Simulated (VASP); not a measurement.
# Be3Cr (Pm-3m) in VASP: single point with PBE

Aim: the single point of Be3Cr with PBE.

Program: VASP 6.6.1. These are calculated values, not measurements. Logs are shortened: lines on timing, memory, paths and dates and some standing lists are left out, and cuts for length are marked.

### 1 The cell of the first run

The structure is cubic, space group Pm-3m (No. 221). Conventional cell: a = 3.230 Å, b = 3.230 Å, c = 3.230 Å, α = 90.00°, β = 90.00°, γ = 90.00°. Within 3.0 Å of Be (site symmetry 4/mmm) lie 8 Be at 2.28 Å and 4 Cr at 2.28 Å. Within 3.0 Å of Cr (site symmetry m-3m) lie 12 Be at 2.28 Å.

### 2 Single point, PBE, collinear spin, ferromagnetic start

INCAR reads:

```
  PREC = Accurate
  ENCUT = 600
  EDIFF = 1E-6
  ISMEAR = 0
  SIGMA = 0.1
  LREAL = F
  LASPH = T
  NELM = 200
  ALGO = Normal
  ISIF = 2
  LWAVE = F
  LCHARG = T
  ISPIN = 2
  MAGMOM = 0 0 0 3
  LORBIT = 11
  LMAXMIX = 4
  GGA = PE
  LELF = T
  LVHAR = T
  NBANDS = 21
  GGA_COMPAT = F
```

KPOINTS reads:

```
Automatic mesh
0
Gamma
  6 6 6
```

POSCAR reads:

```
Be3Cr
1.0
    3.2297669570      0.0000000000      0.0000000000
    0.0000000000      3.2297669570      0.0000000000
    0.0000000000      0.0000000000      3.2297669570
Be Cr
3 1
Direct
    0.0000000000      0.5000000000      0.5000000000
    0.5000000000      0.0000000000      0.5000000000
    0.5000000000      0.5000000000      0.0000000000
    0.0000000000      0.0000000000      0.0000000000
```

Potentials or basis: VASP PAW PBE potentials, release 64 (Be, Cr_pv).

On the command line:

```
cat potpaw_PBE.64/Be/POTCAR potpaw_PBE.64/Cr_pv/POTCAR > POTCAR
mpirun -np 1 vasp_std > vasp.out
```

OUTCAR:

```text
PREC = Accurate
   ENCUT = 600
   EDIFF = 1E-6
   ISMEAR = 0
   LREAL = F
   LASPH = T
   NELM = 200
   ISIF = 2
   ISPIN = 2
   LORBIT = 11
   GGA = PE

 ion  position               nearest neighbor table
   1  0.000  0.500  0.500-   2 2.28   3 2.28   4 2.28   3 2.28   4 2.28   2 2.28   4 2.28   4 2.28
                             2 2.28   3 2.28   3 2.28   2 2.28
   2  0.500  0.000  0.500-   1 2.28   3 2.28   4 2.28   3 2.28   4 2.28   1 2.28   3 2.28   3 2.28
                             1 2.28   4 2.28   4 2.28   1 2.28
   3  0.500  0.500  0.000-   1 2.28   2 2.28   4 2.28   1 2.28   2 2.28   2 2.28   4 2.28   2 2.28
                             1 2.28   4 2.28   1 2.28   4 2.28
   4  0.000  0.000  0.000-   1 2.28   2 2.28   3 2.28   1 2.28   2 2.28   1 2.28   3 2.28   1 2.28
                             2 2.28   3 2.28   2 2.28   3 2.28

  LATTYP: Found a simple cubic cell.
 ALAT       =     3.2297669570

  Lattice vectors:

 A1 = (   3.2297669570,   0.0000000000,   0.0000000000)
 A2 = (   0.0000000000,   3.2297669570,   0.0000000000)
 A3 = (   0.0000000000,   0.0000000000,   3.2297669570)

Analysis of symmetry for initial positions (statically):
=====================================================================
 Subroutine PRICEL returns:
 Original cell was already a primitive cell.

 Routine SETGRP: Setting up the symmetry group for a
 simple cubic supercell.

 Subroutine GETGRP returns: Found 48 space group operations
 (whereof 48 operations were pure point group operations)
 out of a pool of 48 trial point group operations.

The static configuration has the point symmetry O_h .

Analysis of symmetry for dynamics (positions and initial velocities):
=====================================================================
 Subroutine PRICEL returns:
 Original cell was already a primitive cell.

 Routine SETGRP: Setting up the symmetry group for a
 simple cubic supercell.

 Subroutine GETGRP returns: Found 48 space group operations
 (whereof 48 operations were pure point group operations)
 out of a pool of 48 trial point group operations.

The dynamic configuration has the point symmetry O_h .

Analysis of structural, dynamic, and magnetic symmetry:
=====================================================================
 Subroutine PRICEL returns:
 Original cell was already a primitive cell.

 Routine SETGRP: Setting up the symmetry group for a
 simple cubic supercell.

 Subroutine GETGRP returns: Found 48 space group operations
 (whereof 48 operations were pure point group operations)
 out of a pool of 48 trial point group operations.
[... 129 lines left out ...]
   LEPSILON=     F    determine dielectric tensor
   LRPA    =     F    only Hartree local field effects (RPA)
 spin polarized calculation
 Gauss-broadening in eV      SIGMA  =   0.10
  energy-cutoff  :      600.00
  volume of cell :       33.69
 maximum number of plane-waves:      1141
 NGX is ok and might be reduce to    28

 number of electron      18.0000003 magnetization       0.0013157

 number of electron      18.0000003 magnetization      -0.0023161

 Free energy of the ion-electron system (eV)
  ---------------------------------------------------
  ext. energy  EPLUGINS =         0.00000000
  ---------------------------------------------------
  free energy    TOTEN  =       -21.30527347 eV

  energy without entropy =      -21.29674295  energy(sigma->0) =      -21.30100821

 E-fermi :   7.9295     XC(G=0): -11.7814

 val. band max:        7.9082983904   @ k =   0.1667   0.1667   0.0000
 cond. band min:       8.2095223719   @ k =   0.3333   0.3333   0.3333
 fundamental gap:      0.3012239814
 Fermi energy:         7.9295274443

 spin component 1

 k-point     1 :       0.0000    0.0000    0.0000
  band No.  band energies     occupation
      1     -34.5679      1.00000
      2     -34.5679      1.00000
      3     -34.5679      1.00000
      4      -1.7691      1.00000
      5       5.9239      1.00000
      6       5.9239      1.00000
[... 469 lines left out ...]
     20      24.2766      0.00000
     21      24.9757      0.00000
 Fermi energy:         7.9295274443

 spin component 2

 k-point     1 :       0.0000    0.0000    0.0000
  band No.  band energies     occupation
      1     -34.5706      1.00000
      2     -34.5706      1.00000
      3     -34.5706      1.00000
      4      -1.7690      1.00000
      5       5.9230      1.00000
      6       5.9231      1.00000
[... 469 lines left out ...]
     20      24.2768      0.00000
     21      24.9760      0.00000

------------------------ aborting loop because EDIFF is reached ----------------------------------------

  FORCE on cell =-STRESS in cart. coord.  units (eV):
  Direction    XX          YY          ZZ          XY          YZ          ZX
  --------------------------------------------------------------------------------------
  -------------------------------------------------------------------------------------
  Total        1.4787291      1.4787291      1.4787291     -0.0000000     -0.0000000      0.0000000
  in kB       70.3210954     70.3210954     70.3210954     -0.0000000     -0.0000000      0.0000000
  external PRESSURE =      70.3210954 kB  Pullay stress =       0.0000000 kB

 VOLUME and BASIS-vectors are now :
 -----------------------------------------------------------------------------
  energy-cutoff  :      600.00
  volume of cell :       33.69
      direct lattice vectors                 reciprocal lattice vectors
     3.229766957  0.000000000  0.000000000     0.309619862  0.000000000  0.000000000
     0.000000000  3.229766957  0.000000000     0.000000000  0.309619862  0.000000000
     0.000000000  0.000000000  3.229766957     0.000000000  0.000000000  0.309619862

 POSITION                                       TOTAL-FORCE (eV/Angst)
 -----------------------------------------------------------------------------------
      0.00000      1.61488      1.61488         0.000000      0.000000      0.000000
      1.61488      0.00000      1.61488         0.000000      0.000000      0.000000
      1.61488      1.61488      0.00000         0.000000      0.000000      0.000000
      0.00000      0.00000      0.00000         0.000000      0.000000      0.000000
 -----------------------------------------------------------------------------------
    total drift:                               -0.000000     -0.000000     -0.000000

  FREE ENERGIE OF THE ION-ELECTRON SYSTEM (eV)
  ---------------------------------------------------
  free  energy   TOTEN  =       -21.3052734710 eV

  energy  without entropy=      -21.2967429459  energy(sigma->0) =      -21.30100821

 total charge

# of ion       s       p       d       tot
------------------------------------------
    1        0.474   0.774   0.000   1.248
    2        0.474   0.774   0.000   1.248
    3        0.474   0.774   0.000   1.248
    4        0.356   6.394   4.383  11.133
--------------------------------------------------
tot          1.777   8.717   4.383  14.877

 magnetization (x)

# of ion       s       p       d       tot
------------------------------------------
    1        0.000   0.000   0.000   0.000
    2        0.000   0.000   0.000   0.000
    3        0.000   0.000   0.000   0.000
    4       -0.000  -0.000  -0.003  -0.003
--------------------------------------------------
tot          0.000   0.000  -0.003  -0.002
```

OSZICAR:

```text
N       E                     dE             d eps       ncg     rms          rms(c)
DAV:   1     0.134113307585E+03    0.13411E+03   -0.93341E+03  1680   0.923E+02
DAV:   2    -0.206088213852E+02   -0.15472E+03   -0.14731E+03  1725   0.281E+02
DAV:   3    -0.253017645743E+02   -0.46929E+01   -0.46248E+01  2119   0.525E+01
DAV:   4    -0.253378694616E+02   -0.36105E-01   -0.36059E-01  1968   0.454E+00
DAV:   5    -0.253382000411E+02   -0.33058E-03   -0.33053E-03  2040   0.413E-01    0.261E+01
DAV:   6    -0.291160506252E+02   -0.37779E+01   -0.50030E+01  1802   0.658E+01    0.267E+01
DAV:   7    -0.216542816766E+02    0.74618E+01   -0.27695E+01  1730   0.524E+01    0.672E+00
DAV:   8    -0.213678787982E+02    0.28640E+00   -0.76729E-01  1816   0.677E+00    0.334E+00
DAV:   9    -0.213280038704E+02    0.39875E-01   -0.47176E-02  1923   0.161E+00    0.229E+00
DAV:  10    -0.213047589673E+02    0.23245E-01   -0.39392E-02  1808   0.181E+00    0.656E-01
DAV:  11    -0.213052960687E+02   -0.53710E-03   -0.43437E-03  1824   0.567E-01    0.999E-02
DAV:  12    -0.213052783185E+02    0.17750E-04   -0.17770E-04  2052   0.114E-01    0.551E-02
DAV:  13    -0.213052728523E+02    0.54662E-05   -0.20877E-05  1902   0.318E-02    0.231E-02
DAV:  14    -0.213052734710E+02   -0.61873E-06   -0.42681E-06  1918   0.176E-02
   1 F= -.21305273E+02 E0= -.21301008E+02  d E =-.853053E-02  mag=    -0.0020
```

It took 35 s on 1 thread of Intel Xeon 8481C, shared host; peak memory 0.19 GiB.

What came out:

- Free energy: -21.3053 eV
- Pressure: 7.0 GPa
- Band gap on the k mesh: zero (filled and empty bands overlap)
- Net moment: 0.00 μB per cell
- Valence electrons inside the program's atomic spheres: Be 1.25; Cr 11.13

Caveat: the cell stands under pressure; an empty level that is flat over the whole mesh can mark a ghost state of the potentials, or a narrow d or f band; the moments typed at the start vanished in this run.

The gap in the log of VASP goes by the Fermi energy; the results here count the filled bands.